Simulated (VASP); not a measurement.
# Lu (P6_3/mmc) in VASP: single point with PBEsol

Aim: the single point of Lu with PBEsol.

Everything below comes from runs of VASP 6.6.1. Logs are shortened: lines on timing, memory, paths and dates and some standing lists are left out, and cuts for length are marked.

## Step 1: The cell of the first run

It takes space group P6_3/mmc (No. 194, hexagonal). The conventional cell has a = 3.445 Å, b = 3.445 Å, c = 5.346 Å, α = 90.00°, β = 90.00°, γ = 120.00°. Lu (site symmetry -6m2) has 12 Lu at 3.33 to 3.44 Å within 4.4 Å.

## Step 2: Single point, PBEsol

File INCAR:

```
SYSTEM = Lu
ALGO = Normal
EDIFF = 1E-7
ENCUT = 520
GGA = PS
ISIF = 2
ISMEAR = -1
LASPH = .True.
LCHARG = .False.
LREAL = .False.
LWAVE = .False.
NBANDS = 32
NELM = 100
PREC = Accurate
SIGMA = 0.05
```

File KPOINTS:

```
k-points
0
Gamma
  13 13 8
  0 0 0
```

File POSCAR:

```
Lu
1.0
    3.4447920265      0.0000000000      0.0000000000
   -1.7223960132      2.9832774057      0.0000000000
    0.0000000000      0.0000000000      5.3455170241
Lu
2
Direct
    0.3333333333      0.6666666667      0.2500000000
    0.6666666667      0.3333333333      0.7500000000
```

Potentials or basis: VASP PAW PBE potentials, release 64 (Lu).

The run is started by

```
$ cat potpaw_PBE.64/Lu/POTCAR > POTCAR
$ mpirun -np 1 vasp_std > vasp.out
```

OUTCAR:

```text
SYSTEM = Lu
   EDIFF = 1E-7
   ENCUT = 520
   GGA = PS
   ISIF = 2
   ISMEAR = -1
   LASPH = .True.
   LREAL = .False.
   NELM = 100
   PREC = Accurate

 ion  position               nearest neighbor table
   1  0.333  0.667  0.250-   2 3.33   2 3.33   2 3.33   2 3.33   2 3.33   2 3.33
   2  0.667  0.333  0.750-   1 3.33   1 3.33   1 3.33   1 3.33   1 3.33   1 3.33

  LATTYP: Found a hexagonal cell.
 ALAT       =     3.4447920265
 C/A-ratio  =     1.5517677070

  Lattice vectors:

 A1 = (   3.4447920265,   0.0000000000,   0.0000000000)
 A2 = (  -1.7223960132,   2.9832774057,   0.0000000000)
 A3 = (   0.0000000000,   0.0000000000,   5.3455170241)

Analysis of symmetry for initial positions (statically):
=====================================================================
 Subroutine PRICEL returns:
 Original cell was already a primitive cell.

 Routine SETGRP: Setting up the symmetry group for a
 hexagonal supercell.

 Subroutine GETGRP returns: Found 24 space group operations
 (whereof 12 operations were pure point group operations)
 out of a pool of 24 trial point group operations.

The static configuration has the point symmetry D_3d.
 The point group associated with its full space group is D_6h.

Analysis of symmetry for dynamics (positions and initial velocities):
=====================================================================
 Subroutine PRICEL returns:
 Original cell was already a primitive cell.

 Routine SETGRP: Setting up the symmetry group for a
 hexagonal supercell.

 Subroutine GETGRP returns: Found 24 space group operations
 (whereof 12 operations were pure point group operations)
 out of a pool of 24 trial point group operations.

The dynamic configuration has the point symmetry D_3d.
 The point group associated with its full space group is D_6h.

 Subroutine INISYM returns: Found 24 space group operations
 (whereof 12 operations are pure point group operations),
 and found     1 'primitive' translations

----------------------------------------------------------------------------------------

                                     Primitive cell

  volume of cell :      54.9347

  direct lattice vectors                    reciprocal lattice vectors
     3.444792027  0.000000000  0.000000000     0.290293287  0.167600907  0.000000000
    -1.722396013  2.983277406  0.000000000     0.000000000  0.335201815  0.000000000
     0.000000000  0.000000000  5.345517024     0.000000000  0.000000000  0.187072643

  length of vectors
     3.444792027  3.444792026  5.345517024     0.335201815  0.335201815  0.187072643

  position of ions in fractional coordinates (direct lattice)
     0.333333333  0.666666667  0.250000000
     0.666666667  0.333333333  0.750000000

  ion indices of the primitive-cell ions
   primitive index   ion index
                 1           1
                 2           2

----------------------------------------------------------------------------------------

 KPOINTS: k-points

Automatic generation of k-mesh.
 Grid dimensions read from file:
 generate k-points for:   13   13    8

 Generating k-lattice:

  Cartesian coordinates                     Fractional coordinates (reciprocal lattice)
     0.022330253  0.012892377  0.000000000     0.076923077  0.000000000  0.000000000
     0.000000000  0.025784755  0.000000000     0.000000000  0.076923077  0.000000000
     0.000000000  0.000000000  0.023384080     0.000000000  0.000000000  0.125000000

  Length of vectors
     0.025784755  0.025784755  0.023384080

  Shift w.r.t. Gamma in fractional coordinates (k-lattice)
     0.000000000  0.000000000  0.000000000

 Subroutine IBZKPT returns following result:
 ===========================================

 Found    105 irreducible k-points:

 Following reciprocal coordinates:
            Coordinates               Weight
  0.000000  0.000000  0.000000      1.000000
  0.076923  0.000000  0.000000      6.000000
  0.153846 -0.000000  0.000000      6.000000
  0.230769 -0.000000  0.000000      6.000000
  0.307692 -0.000000  0.000000      6.000000
  0.384615 -0.000000  0.000000      6.000000
[... 16 lines left out ...]
  0.076923  0.000000  0.125000     12.000000
  0.153846 -0.000000  0.125000     12.000000
 [... further k-points ...]
   k-points           NKPTS =    105   k-points in BZ     NKDIM =    105   number of bands    NBANDS=     32
   number of dos      NEDOS =    301   number of ions     NIONS =      2
   total plane-waves  NPLWV =  31360
   dimension x,y,z NGX =    28 NGY =   28 NGZ =   40
   dimension x,y,z NGXF=    56 NGYF=   56 NGZF=   80
   ions per type =               2
   NGX,Y,Z   is equivalent  to a cutoff of  13.51, 13.51, 12.44 a.u.
   NGXF,Y,Z  is equivalent  to a cutoff of  27.03, 27.03, 24.88 a.u.
 SYSTEM =  Lu
   PREC   = accura    normal or accurate (medium, high low for compatibility)
   ISTART =      0    job   : 0-new  1-cont  2-samecut
   ICHARG =      2    charge: 1-file 2-atom 10-const
   ISPIN  =      1    spin polarized calculation?
   LNONCOLLINEAR =      F non collinear calculations
   LSORBIT =      F    spin-orbit coupling
   LASPH  =      T    aspherical Exc in radial PAW
   ENCUT  =  520.0 eV  38.22 Ry    6.18 a.u.   6.41  6.41  9.94*2*pi/ulx,y,z
   NELM   =    100;   NELMIN=  2; NELMDL= -5     # of ELM steps
   EDIFF  = 0.1E-06   stopping-criterion for ELM
   LREAL  =      F    real-space projection
   EDIFFG = 0.1E-05   stopping-criterion for IOM
   NSW    =      0    number of steps for IOM
   IBRION =     -1    ionic relax: 0-MD 1-quasi-New 2-CG
   NFREE  =      0    steps in history (QN), initial steepest desc. (CG)
   ISIF   =      2    stress and relaxation
   ISYM   =      2    0-nonsym 1-usesym 2-fastsym
   POTIM  = 0.5000    time-step for ionic-motion
   TEBEG  =    0.0;   TEEND  =   0.0 temperature during run
   PSTRESS=    0.0 pullay stress
   NELECT =      50.0000    total number of electrons
   NUPDOWN=      -1.0000    fix difference up-down
   EMIN   =  10.00;   EMAX   =-10.00  energy-range for DOS
   EFERMI =   0.00;   METHOD = LEGACY
   ISMEAR =    -1;   SIGMA  =   0.05  broadening in eV -4-tet -1-fermi 0-gaus
   EFERMI_NEDOS =   21; number of points for ismear=-14 and -15
   IALGO  =     38    algorithm
   IMIX   =      4    mixing-type and parameters
     AMIX     =   0.40;   BMIX     =  1.00
     AMIX_MAG =   1.60;   BMIX_MAG =  1.00
  volume/ion in A,a.u.               =      27.47       185.36
  Fermi-wavevector in a.u.,A,eV,Ry     =   1.586534  2.998114 34.247089  2.517090
  Thomas-Fermi vector in A             =   2.685830
   LORBIT       =      0    0 simple, 1 ext, 2 COOP (PROOUT), +10 PAW based schemes
   GGA     = PS    functional components
   LHFCALC =     F    Hartree Fock is set to
   AEXX    =    0.0000 exact exchange contribution
   IVDW    =     0    specifies the selected vdW correction
   LEPSILON=     F    determine dielectric tensor
   LRPA    =     F    only Hartree local field effects (RPA)
 non-spin polarized calculation
  energy-cutoff  :      520.00
  volume of cell :       54.93
 maximum number of plane-waves:      1498
 NGX is ok and might be reduce to    28

 number of electron      50.0000017 magnetization

 Free energy of the ion-electron system (eV)
  ---------------------------------------------------
  ext. energy  EPLUGINS =         0.00000000
  ---------------------------------------------------
  free energy    TOTEN  =        -9.91553536 eV

  energy without entropy =       -9.89011013  energy(sigma->0) =       -9.90282274

 E-fermi :   2.2955     XC(G=0): -11.0612

 val. band max:        2.2841207613   @ k =   0.2308   0.1538   0.3750
 cond. band min:       2.3207588279   @ k =   0.2308  -0.0000   0.0000
 fundamental gap:      0.0366380666
 Fermi energy:         2.2955175570

 k-point     1 :       0.0000    0.0000    0.0000
  band No.  band energies     occupation
      1     -53.7456      2.00000
      2     -53.6972      2.00000
      3     -24.7678      2.00000
      4     -24.2410      2.00000
      5     -24.2410      2.00000
      6     -24.1348      2.00000
[... 24 lines left out ...]
     31       5.8149      0.00000
     32       5.8149      0.00000

 k-point     2 :       0.0769    0.0000    0.0000
  band No.  band energies     occupation
      1     -53.7438      2.00000
      2     -53.6966      2.00000
      3     -24.7562      2.00000
      4     -24.2636      2.00000
      5     -24.2489      2.00000
      6     -24.1590      2.00000
[... 24 lines left out ...]
     31       5.5988      0.00000
     32       5.6588      0.00000

 k-point     3 :       0.1538   -0.0000    0.0000
  band No.  band energies     occupation
      1     -53.7387      2.00000
      2     -53.6952      2.00000
      3     -24.7227      2.00000
      4     -24.3264      2.00000
      5     -24.2704      2.00000
      6     -24.2245      2.00000
[... 24 lines left out ...]
     31       5.7670      0.00000
     32       5.8553      0.00000

 k-point     4 :       0.2308   -0.0000    0.0000
  band No.  band energies     occupation
      1     -53.7312      2.00000
      2     -53.6935      2.00000
      3     -24.6712      2.00000
      4     -24.4154      2.00000
      5     -24.3136      2.00000
      6     -24.2995      2.00000
[... 24 lines left out ...]
     31       6.3147      0.00000
     32       6.4942      0.00000

 k-point     5 :       0.3077   -0.0000    0.0000
  band No.  band energies     occupation
      1     -53.7228      2.00000
      2     -53.6923      2.00000
      3     -24.6082      2.00000
      4     -24.5103      2.00000
      5     -24.4043      2.00000
      6     -24.3292      2.00000
[... 584 lines left out ...]
     31       8.0836      0.00000
     32       8.1224      0.00000

 k-point    22 :       0.0000    0.0000    0.1250
  band No.  band energies     occupation
      1     -53.7437      2.00000
      2     -53.6990      2.00000
      3     -24.7437      2.00000
      4     -24.2370      2.00000
      5     -24.2370      2.00000
      6     -24.1389      2.00000
[... 24 lines left out ...]
     31       6.0426      0.00000
     32       6.0426      0.00000

 k-point    23 :       0.0769    0.0000    0.1250
  band No.  band energies     occupation
      1     -53.7420      2.00000
      2     -53.6984      2.00000
      3     -24.7334      2.00000
      4     -24.2589      2.00000
      5     -24.2448      2.00000
      6     -24.1713      2.00000
[... 24 lines left out ...]
     31       5.9353      0.00000
     32       5.9654      0.00000

 k-point    24 :       0.1538   -0.0000    0.1250
  band No.  band energies     occupation
      1     -53.7370      2.00000
      2     -53.6969      2.00000
      3     -24.7041      2.00000
      4     -24.3195      2.00000
      5     -24.2657      2.00000
      6     -24.2417      2.00000
[... 24 lines left out ...]
     31       5.9221      0.00000
     32       6.0353      0.00000

 [... further k-points ...]

------------------------ aborting loop because EDIFF is reached ----------------------------------------

  FORCE on cell =-STRESS in cart. coord.  units (eV):
  Direction    XX          YY          ZZ          XY          YZ          ZX
  --------------------------------------------------------------------------------------
  -------------------------------------------------------------------------------------
  Total        0.0438444      0.0438444      0.0511366      0.0000000      0.0000000      0.0000000
  in kB        1.2787290      1.2787290      1.4914072      0.0000000      0.0000000      0.0000000
  external PRESSURE =       1.3496217 kB  Pullay stress =       0.0000000 kB

 VOLUME and BASIS-vectors are now :
 -----------------------------------------------------------------------------
  energy-cutoff  :      520.00
  volume of cell :       54.93
      direct lattice vectors                 reciprocal lattice vectors
     3.444792027  0.000000000  0.000000000     0.290293287  0.167600907  0.000000000
    -1.722396013  2.983277406  0.000000000     0.000000000  0.335201815  0.000000000
     0.000000000  0.000000000  5.345517024     0.000000000  0.000000000  0.187072643

 POSITION                                       TOTAL-FORCE (eV/Angst)
 -----------------------------------------------------------------------------------
     -0.00000      1.98885      1.33638         0.000000      0.000000      0.000000
      1.72240      0.99443      4.00914        -0.000000     -0.000000      0.000000
 -----------------------------------------------------------------------------------
    total drift:                                0.000000     -0.000000      0.000000

  FREE ENERGIE OF THE ION-ELECTRON SYSTEM (eV)
  ---------------------------------------------------
  free  energy   TOTEN  =        -9.9155353586 eV

  energy  without entropy=       -9.8901101309  energy(sigma->0) =       -9.90282274
```

It took 4.6 min on 1 thread of Oxide Virtual Turin-like, shared host; peak memory 0.25 GiB.

Results:

* Free energy: -9.9155 eV
* Pressure: 0.1 GPa
* Band gap on the k mesh: zero (bands 25 and 26 overlap by 1.91 eV)

Levels at points of the mesh, in eV from the Fermi level:
```csv
k point,band 21,band 22,band 23,band 24,band 25,band 26,band 27,band 28,band 29,band 30
"(0.00, 0.00, 0.00)",-4.74,-4.71,-4.71,-2.48,0.94,2.21,2.21,2.74,3.02,3.02
"(0.00, 0.00, 0.50)",-4.71,-4.71,-4.39,-4.39,1.27,1.27,2.10,2.10,2.10,2.10
```

Caveat: the PAW data sets were made with another functional, which shifts forces and pressure a little; spin-orbit coupling is left out, which moves the levels of the heavy elements.

The gap in the log of VASP goes by the Fermi energy; the results here count the filled bands.